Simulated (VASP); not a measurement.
# Te2Mo (P1) in VASP: further runs

Runs on Te2Mo. Level: PBE+D3(BJ). Tasks: single point.

Program: VASP 6.6.1. These are calculated values, not measurements. Logs are shortened: lines on timing, memory, paths and dates and some standing lists are left out, and cuts for length are marked.

## 1. The cell of the first run

The typed cell holds 6 atoms: a = 3.495 Å, b = 3.495 Å, c = 17.488 Å, α = 88.09°, β = 86.18°, γ = 60.00°.

## 2. Single point, PBE+D3(BJ) (the part above a cut slid along it)

File INCAR:

```
ALGO = Normal ; EDIFF = 1E-6
ENCUT = 500 ; GGA = PE
GGA_COMPAT = False ; ISIF = 2
ISMEAR = 0 ; IVDW = 12
LASPH = True ; LCHARG = True
LELF = True ; LREAL = False
LVHAR = True ; LWAVE = False
NBANDS = 35 ; NELM = 120
PREC = Accurate ; SIGMA = 0.05
```

File KPOINTS:

```
k-points
0
Gamma
  9 9 2
```

File POSCAR:

```
Te2Mo
1.0
   -3.4951585384      0.0000000000      0.0000000000
   -1.7475792692     -3.0268960845      0.0000000000
   -1.1650528461      0.0000000000     17.4491234651
Te Mo
4 2
Direct
    0.2398072822      0.3333333333      0.2805781535
    0.0941540875      0.3333333333      0.7175377376
    0.3159590420      0.3333333333      0.0521228739
    0.1703058473      0.3333333333      0.4890824580
   -0.1282767686      0.0000000000      0.3848303057
   -0.2739299633      0.0000000000      0.8217898899
```

Potentials or basis: VASP PAW PBE potentials, release 64 (Te, Mo_sv).

Run with:

```bash
> cat potpaw_PBE.64/Te/POTCAR potpaw_PBE.64/Mo_sv/POTCAR > POTCAR
> mpirun -np 1 vasp_std > vasp.out
```

OUTCAR:

```text
EDIFF = 1E-6
   ENCUT = 500
   GGA = PE
   ISIF = 2
   ISMEAR = 0
   IVDW = 12
   LASPH = True
   LREAL = False
   NELM = 120
   PREC = Accurate
 IVDW          = 12

 ion  position               nearest neighbor table
   1  0.240  0.333  0.281-   5 2.72   5 2.72   5 2.72   4 3.64
   2  0.094  0.333  0.718-   6 2.72   6 2.72   6 2.72
   3  0.316  0.333  0.052-
   4  0.170  0.333  0.489-   5 2.72   5 2.72   5 2.72   1 3.64
   5  0.872  0.000  0.385-   1 2.72   1 2.72   1 2.72   4 2.72   4 2.72   4 2.72
   6  0.726  0.000  0.822-   2 2.72   2 2.72   2 2.72

  LATTYP: Found a base centered monoclinic cell.
 ALAT       =     3.4951585384
 B/A-ratio  =     1.7320508076
 C/A-ratio  =     5.0034853846
 COS(beta)  =    -0.0666202272

  Lattice vectors:

 A1 = (   1.7475792692,  -3.0268960845,   0.0000000000)
 A2 = (   1.7475792692,   3.0268960845,   0.0000000000)
 A3 = (  -1.1650528461,   0.0000000000,  17.4491234651)

Analysis of symmetry for initial positions (statically):
=====================================================================
 Subroutine PRICEL returns:
 Original cell was already a primitive cell.

 Routine SETGRP: Setting up the symmetry group for a
 base centered monoclinic supercell.

 Subroutine GETGRP returns: Found  1 space group operations
 (whereof  1 operations were pure point group operations)
 out of a pool of  4 trial point group operations.

The static configuration has the point symmetry C_1 .

Analysis of symmetry for dynamics (positions and initial velocities):
=====================================================================
 Subroutine PRICEL returns:
 Original cell was already a primitive cell.

 Routine SETGRP: Setting up the symmetry group for a
 base centered monoclinic supercell.

 Subroutine GETGRP returns: Found  1 space group operations
 (whereof  1 operations were pure point group operations)
 out of a pool of  4 trial point group operations.

The dynamic configuration has the point symmetry C_1 .

 Subroutine INISYM returns: Found  1 space group operations
 (whereof  1 operations are pure point group operations),
 and found     1 'primitive' translations

----------------------------------------------------------------------------------------

                                     Primitive cell

  volume of cell :     184.6027

  direct lattice vectors                    reciprocal lattice vectors
    -3.495158538  0.000000000  0.000000000    -0.286110055  0.165185717 -0.019103156
    -1.747579269 -3.026896085  0.000000000     0.000000000 -0.330371434  0.000000000
    -1.165052846  0.000000000 17.449123465     0.000000000  0.000000000  0.057309469

  length of vectors
     3.495158538  3.495158538 17.487974664     0.330923277  0.330371434  0.057309469

  position of ions in fractional coordinates (direct lattice)
     0.239807282  0.333333333  0.280578154
     0.094154088  0.333333333  0.717537738
     0.315959042  0.333333333  0.052122874
     0.170305847  0.333333333  0.489082458
     0.871723231  0.000000000  0.384830306
     0.726070037  0.000000000  0.821789890

  ion indices of the primitive-cell ions
   primitive index   ion index
                 1           1
                 2           2
                 3           3
                 4           4
                 5           5
                 6           6

----------------------------------------------------------------------------------------

 KPOINTS: k-points

Automatic generation of k-mesh.
 Grid dimensions read from file:
 generate k-points for:    9    9    2

 Generating k-lattice:

  Cartesian coordinates                     Fractional coordinates (reciprocal lattice)
    -0.031790006  0.018353969 -0.002122573     0.111111111  0.000000000  0.000000000
     0.000000000 -0.036707937  0.000000000     0.000000000  0.111111111  0.000000000
     0.000000000  0.000000000  0.028654734     0.000000000  0.000000000  0.500000000

  Length of vectors
     0.036769253  0.036707937  0.028654734

  Shift w.r.t. Gamma in fractional coordinates (k-lattice)
     0.000000000  0.000000000  0.000000000

 Subroutine IBZKPT returns following result:
 ===========================================

 Found     82 irreducible k-points:

 Following reciprocal coordinates:
            Coordinates               Weight
  0.000000  0.000000  0.000000      1.000000
  0.111111  0.000000  0.000000      2.000000
 -0.111111 -0.111111  0.000000      2.000000
  0.222222 -0.000000 -0.000000      2.000000
 -0.222222 -0.222222  0.000000      2.000000
  0.333333  0.000000  0.000000      2.000000
[... 16 lines left out ...]
  0.111111  0.222222  0.000000      2.000000
  0.000000  0.222222  0.000000      2.000000
 [... further k-points ...]
   k-points           NKPTS =     82   k-points in BZ     NKDIM =     82   number of bands    NBANDS=     35
   number of dos      NEDOS =    301   number of ions     NIONS =      6
   total plane-waves  NPLWV = 100352
   dimension x,y,z NGX =    28 NGY =   28 NGZ =  128
   dimension x,y,z NGXF=    56 NGYF=   56 NGZF=  256
   ions per type =               4   2
   NGX,Y,Z   is equivalent  to a cutoff of  13.32, 13.32, 12.17 a.u.
   NGXF,Y,Z  is equivalent  to a cutoff of  26.64, 26.64, 24.34 a.u.
 SYSTEM =  unknown system
   PREC   = accura    normal or accurate (medium, high low for compatibility)
   ISTART =      0    job   : 0-new  1-cont  2-samecut
   ICHARG =      2    charge: 1-file 2-atom 10-const
   ISPIN  =      1    spin polarized calculation?
   LNONCOLLINEAR =      F non collinear calculations
   LSORBIT =      F    spin-orbit coupling
   LASPH  =      T    aspherical Exc in radial PAW
   ENCUT  =  500.0 eV  36.75 Ry    6.06 a.u.   6.37  6.37 31.88*2*pi/ulx,y,z
   NELM   =    120;   NELMIN=  2; NELMDL= -5     # of ELM steps
   EDIFF  = 0.1E-05   stopping-criterion for ELM
   LREAL  =      F    real-space projection
   EDIFFG = 0.1E-04   stopping-criterion for IOM
   NSW    =      0    number of steps for IOM
   IBRION =     -1    ionic relax: 0-MD 1-quasi-New 2-CG
   NFREE  =      0    steps in history (QN), initial steepest desc. (CG)
   ISIF   =      2    stress and relaxation
   ISYM   =      2    0-nonsym 1-usesym 2-fastsym
   POTIM  = 0.5000    time-step for ionic-motion
   TEBEG  =    0.0;   TEEND  =   0.0 temperature during run
   PSTRESS=    0.0 pullay stress
   NELECT =      52.0000    total number of electrons
   NUPDOWN=      -1.0000    fix difference up-down
   EMIN   =  10.00;   EMAX   =-10.00  energy-range for DOS
   EFERMI =   0.00;   METHOD = LEGACY
   ISMEAR =     0;   SIGMA  =   0.05  broadening in eV -4-tet -1-fermi 0-gaus
   EFERMI_NEDOS =   21; number of points for ismear=-14 and -15
   IALGO  =     38    algorithm
   IMIX   =      4    mixing-type and parameters
     AMIX     =   0.40;   BMIX     =  1.00
     AMIX_MAG =   1.60;   BMIX_MAG =  1.00
  volume/ion in A,a.u.               =      30.77       207.63
  Fermi-wavevector in a.u.,A,eV,Ry     =   1.073157  2.027973 15.669367  1.151666
  Thomas-Fermi vector in A             =   2.208948
   LORBIT       =      0    0 simple, 1 ext, 2 COOP (PROOUT), +10 PAW based schemes
   GGA     = PE    functional components
   LHFCALC =     F    Hartree Fock is set to
   AEXX    =    0.0000 exact exchange contribution
   IVDW    =    12    specifies the selected vdW correction
   LEPSILON=     F    determine dielectric tensor
   LRPA    =     F    only Hartree local field effects (RPA)
 non-spin polarized calculation
 Gauss-broadening in eV      SIGMA  =   0.05
  energy-cutoff  :      500.00
  volume of cell :      184.60
 maximum number of plane-waves:      4727
 NGX is ok and might be reduce to    28

 number of electron      52.0000003 magnetization

 Free energy of the ion-electron system (eV)
  ---------------------------------------------------
  ext. energy  EPLUGINS =         0.00000000
  ---------------------------------------------------
  free energy    TOTEN  =       -32.70841188 eV

  energy without entropy =      -32.70421134  energy(sigma->0) =      -32.70631161

 E-fermi :   5.7334     XC(G=0):  -9.3391

 val. band max:        5.7225541756   @ k =  -0.3333   0.3333  -0.0000
 cond. band min:       5.7347222038   @ k =  -0.3333   0.3333   0.5000
 fundamental gap:      0.0121680282
 Fermi energy:         5.7334003237

 k-point     1 :       0.0000    0.0000    0.0000
  band No.  band energies     occupation
      1     -55.1692      2.00000
      2     -54.9393      2.00000
      3     -29.2732      2.00000
      4     -29.1724      2.00000
      5     -29.1689      2.00000
      6     -29.1230      2.00000
[... 27 lines left out ...]
     34       9.2181      0.00000
     35       9.2191      0.00000

 k-point     2 :       0.1111    0.0000    0.0000
  band No.  band energies     occupation
      1     -55.1681      2.00000
      2     -54.9380      2.00000
      3     -29.2708      2.00000
      4     -29.1864      2.00000
      5     -29.1725      2.00000
      6     -29.1194      2.00000
[... 27 lines left out ...]
     34       8.9287      0.00000
     35       9.0723      0.00000

 k-point     3 :      -0.1111   -0.1111    0.0000
  band No.  band energies     occupation
      1     -55.1681      2.00000
      2     -54.9380      2.00000
      3     -29.2708      2.00000
      4     -29.1834      2.00000
      5     -29.1755      2.00000
      6     -29.1194      2.00000
[... 27 lines left out ...]
     34       8.9259      0.00000
     35       9.0731      0.00000
[... 723 lines left out ...]
 k-point    23 :       0.1111    0.2222    0.0000
  band No.  band energies     occupation
      1     -55.1661      2.00000
      2     -54.9358      2.00000
      3     -29.2667      2.00000
      4     -29.2070      2.00000
      5     -29.1829      2.00000
      6     -29.1130      2.00000
[... 27 lines left out ...]
     34       8.7844      0.00000
     35       9.2093      0.00000

 k-point    24 :       0.0000    0.2222    0.0000
  band No.  band energies     occupation
      1     -55.1653      2.00000
      2     -54.9349      2.00000
      3     -29.2650      2.00000
      4     -29.2204      2.00000
      5     -29.1827      2.00000
      6     -29.1103      2.00000
[... 27 lines left out ...]
     34       8.6934      0.00000
     35       9.2773      0.00000

 [... further k-points ...]

------------------------ aborting loop because EDIFF is reached ----------------------------------------

 Edisp (eV)   -2.79789

 E8    (eV) :    -1.2911

  FORCE on cell =-STRESS in cart. coord.  units (eV):
  Direction    XX          YY          ZZ          XY          YZ          ZX
  --------------------------------------------------------------------------------------
  -------------------------------------------------------------------------------------
  Total      -6.60796    -6.82984    -4.68338     0.11759     0.20518    -0.13510
  in kB     -57.35083   -59.27657   -40.64731     1.02060     1.78079    -1.17257
  external pressure =      -52.42 kB  Pullay stress =        0.00 kB

 VOLUME and BASIS-vectors are now :
 -----------------------------------------------------------------------------
  energy-cutoff  :      500.00
  volume of cell :      184.60
      direct lattice vectors                 reciprocal lattice vectors
    -3.495158538  0.000000000  0.000000000    -0.286110055  0.165185717 -0.019103156
    -1.747579269 -3.026896085  0.000000000     0.000000000 -0.330371434  0.000000000
    -1.165052846  0.000000000 17.449123465     0.000000000  0.000000000  0.057309469

 POSITION                                       TOTAL-FORCE (eV/Angst)
 -----------------------------------------------------------------------------------
     -1.74758     -1.00897      4.89584         0.002452      0.002007     -0.103465
     -1.74758     -1.00897     12.52040        -0.011913      0.009153      0.920443
     -1.74758     -1.00897      0.90950        -0.040741      0.054074     -0.640373
     -1.74758     -1.00897      8.53406        -0.000584     -0.000263     -0.003409
     -3.49516      0.00000      6.71495        -0.000854     -0.001976      0.056643
     -3.49516      0.00000     14.33951         0.051640     -0.062996     -0.229840
 -----------------------------------------------------------------------------------
    total drift:                               -0.000134      0.000655      0.000374

  FREE ENERGIE OF THE ION-ELECTRON SYSTEM (eV)
  ---------------------------------------------------
  free  energy   TOTEN  =       -35.5062991622 eV

  energy  without entropy=      -35.5020986229  energy(sigma->0) =      -35.50419889
```

It took 7.1 min on 1 thread of Oxide Virtual Turin-like, shared host; peak memory 0.55 GiB.

What came out:

```
Free energy                : -35.5063 eV
Pressure                   : -5.2 GPa
Largest force              : 0.921 eV/Å
Band gap on the k mesh     : zero (bands 26 and 27 overlap by 0.77 eV)
Dispersion energy per atom : -0.466 eV
```

Forces on the atoms (eV/Å):
```
Te   0.002  0.002 -0.103
Te  -0.012  0.009  0.920
Te  -0.041  0.054 -0.640
Te  -0.001  0.000 -0.003
Mo  -0.001 -0.002  0.057
Mo   0.052 -0.063 -0.230
```

Caveat: the cell differs from its parent crystal (the part above a cut slid along it); the cell stands under tension; spin-orbit coupling is left out, which moves the levels of the heavy elements.

## 3. Single point, PBE+D3(BJ) (the part above a cut slid along it)

File INCAR:

```
SYSTEM = Te2Mo
PREC = Accurate
ENCUT = 500
EDIFF = 1E-6
ISMEAR = 0
SIGMA = 0.05
LREAL = .FALSE.
LASPH = .TRUE.
NELM = 120
ALGO = Normal
ISIF = 2
LWAVE = .FALSE.
LCHARG = .TRUE.
GGA = PE
IVDW = 12
LELF = .TRUE.
LVHAR = .TRUE.
NBANDS = 35
GGA_COMPAT = .FALSE.
```

File KPOINTS:

```
regular mesh
0
G
  9 9 2
  0 0 0
```

File POSCAR:

```
Te2Mo
1.0
   -3.4951585384      0.0000000000      0.0000000000
   -1.7475792692     -3.0268960845      0.0000000000
   -0.5825264231      0.0000000000     17.4491234651
Te Mo
4 2
Direct
    0.2865703078      0.3333333333      0.2805781535
    0.2137437104      0.3333333333      0.7175377376
    0.3246461877      0.3333333333      0.0521228739
    0.2518195903      0.3333333333      0.4890824580
   -0.0641383843      0.0000000000      0.3848303057
   -0.1369649816      0.0000000000      0.8217898899
```

Potentials or basis: VASP PAW PBE potentials, release 64 (Te, Mo_sv).

Run with:

```bash
> cat potpaw_PBE.64/Te/POTCAR potpaw_PBE.64/Mo_sv/POTCAR > POTCAR
> mpirun -np 1 vasp_std > vasp.out
```

OUTCAR:

```text
SYSTEM = Te2Mo
   PREC = Accurate
   ENCUT = 500
   EDIFF = 1E-6
   ISMEAR = 0
   LREAL = .FALSE.
   LASPH = .TRUE.
   NELM = 120
   ISIF = 2
   GGA = PE
   IVDW = 12
 IVDW          = 12

 ion  position               nearest neighbor table
   1  0.287  0.333  0.281-   5 2.72   5 2.72   5 2.72   4 3.64
   2  0.214  0.333  0.718-   6 2.72   6 2.72   6 2.72
   3  0.325  0.333  0.052-
   4  0.252  0.333  0.489-   5 2.72   5 2.72   5 2.72   1 3.64
[... 1128 lines left out ...]
  -------------------------------------------------------------------------------------
  Total      -6.65898    -6.69363    -4.58576     0.10204     0.07648    -0.12174
  in kB     -57.79365   -58.09436   -39.80005     0.88560     0.66381    -1.05656
  external pressure =      -51.90 kB  Pullay stress =        0.00 kB

 VOLUME and BASIS-vectors are now :
 -----------------------------------------------------------------------------
  energy-cutoff  :      500.00
  volume of cell :      184.60
      direct lattice vectors                 reciprocal lattice vectors
    -3.495158538  0.000000000  0.000000000    -0.286110055  0.165185717 -0.009551578
    -1.747579269 -3.026896085  0.000000000     0.000000000 -0.330371434  0.000000000
    -0.582526423  0.000000000 17.449123465     0.000000000  0.000000000  0.057309469

 POSITION                                       TOTAL-FORCE (eV/Angst)
 -----------------------------------------------------------------------------------
     -1.74758     -1.00897      4.89584         0.002350     -0.000540     -0.107224
     -1.74758     -1.00897     12.52040        -0.011593      0.001451      0.945684
     -1.74758     -1.00897      0.90950        -0.037404      0.020173     -0.583594
     -1.74758     -1.00897      8.53406        -0.000798     -0.000073     -0.004299
     -3.49516      0.00000      6.71495        -0.000260     -0.000134      0.051714
     -3.49516      0.00000     14.33951         0.047705     -0.020877     -0.302282
 -----------------------------------------------------------------------------------
    total drift:                                0.000027      0.000003      0.000944

  FREE ENERGIE OF THE ION-ELECTRON SYSTEM (eV)
  ---------------------------------------------------
  free  energy   TOTEN  =       -35.4820325446 eV

  energy  without entropy=      -35.4765268780  energy(sigma->0) =      -35.47927971
```

OSZICAR:

```text
N       E                     dE             d eps       ncg     rms          rms(c)
DAV:   1     0.367584497221E+03    0.36758E+03   -0.25927E+04  6772   0.125E+03
DAV:   2    -0.117318103568E+02   -0.37932E+03   -0.36662E+03  7030   0.296E+02
DAV:   3    -0.334775327733E+02   -0.21746E+02   -0.21118E+02  7033   0.609E+01
[... 11 lines left out ...]
DAV:  15    -0.326837339044E+02    0.13788E-03   -0.11156E-03  6689   0.142E-01    0.870E-02
DAV:  16    -0.326837078787E+02    0.26026E-04   -0.49668E-04  7893   0.116E-01    0.538E-02
DAV:  17    -0.326836921397E+02    0.15739E-04   -0.13264E-04  5879   0.503E-02    0.313E-02
DAV:  18    -0.326836942708E+02   -0.21311E-05   -0.17519E-05  5356   0.157E-02    0.150E-02
DAV:  19    -0.326836943470E+02   -0.76189E-07   -0.21241E-06  4583   0.750E-03
   1 F= -.35482033E+02 E0= -.35479280E+02  d E =-.550567E-02
```

Run time: 8.6 min. Hardware: 1 thread of Oxide Virtual Turin-like, shared host; peak memory 0.55 GiB.

What came out:

| Quantity | Value |
| --- | --- |
| Free energy | -35.4820 eV |
| Pressure | -5.2 GPa |
| Largest force | 0.946 eV/Å |
| Band gap on the k mesh | zero (bands 26 and 27 overlap by 0.76 eV) |
| Dispersion energy per atom | -0.466 eV |

Forces on the atoms (eV/Å):
```
Te   0.002 -0.001 -0.107
Te  -0.012  0.001  0.946
Te  -0.037  0.020 -0.584
Te  -0.001  0.000 -0.004
Mo   0.000  0.000  0.052
Mo   0.048 -0.021 -0.302
```

Stress tensor (GPa, compression positive):
```
-5.78  0.09 -0.11
 0.09 -5.81  0.07
-0.11  0.07 -3.98
```

Caveat: the cell differs from its parent crystal (the part above a cut slid along it); the cell stands under tension; spin-orbit coupling is left out, which moves the levels of the heavy elements.
